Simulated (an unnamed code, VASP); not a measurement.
**Os4C: VASP beside the unnamed code**

```
Os C
1.0
     0.00000    4.08444    4.08444
     4.08444    0.00000    4.08444
     4.08444    4.08444    0.00000
Os C
8 2
Direct
  0.88792 0.88792 0.88792
  0.88792 0.88792 0.33624
  0.88792 0.33624 0.88792
  0.36208 0.36208 0.91376
  0.36208 0.36208 0.36208
  0.33624 0.88792 0.88792
  0.36208 0.91376 0.36208
  0.91376 0.36208 0.36208
  0.50000 0.50000 0.50000
  0.75000 0.75000 0.75000
```

Change from the starting cell: species swapped into the Ba4Rh type (Fd-3m, No. 227).

Alike in both runs: functional PBE; k mesh 8 × 8 × 8; occupations gaussian, width 0.1 eV; no spin polarisation.

The unnamed code relaxed the structure, and its values are those at the end. VASP's run is a single point on that final structure, the one shown.

```csv
,VASP,unnamed code
version,VASP 6.6.1,unnamed code
potentials or method,"VASP PAW PBE potentials, release 64 (Os_sv_GW, C)","scalar-relativistic, plane waves, PAW"
plane-wave cutoff (eV),700,420
valence electrons in the cell,136,136
```

```tsv
	VASP	unnamed code	unnamed code less VASP
gap on the k mesh at the Fermi level (eV)	none	none	-
pressure (GPa)	0.1	0.0	-0.08
```

A gap of «none» marks a metal or a gap that the smearing closes.

Neither program's run includes spin-orbit coupling.

How long it took:

|  | VASP | unnamed code |
| --- | --- | --- |
| wall time | not given | 63 s |
| run on | 1 core | 1 thread |
| processor | Intel Xeon Platinum 8259CL (Skylake/Cascade Lake) | Intel Xeon Platinum 8488C (Sapphire Rapids) |
| launch command | `mpirun -np 1 vasp_std > vasp.out` | `dft run input.yaml --threads 1 --pin off --max-ram 2560MiB --backend cpu --events-out ev --progress --plain --runs-dir out` |

Each time is that of a single run on a shared host, so it is rough. The unnamed code's time covers its whole relaxation, of 5 steps. The unnamed code was a development build. These times show the scale of the cost.
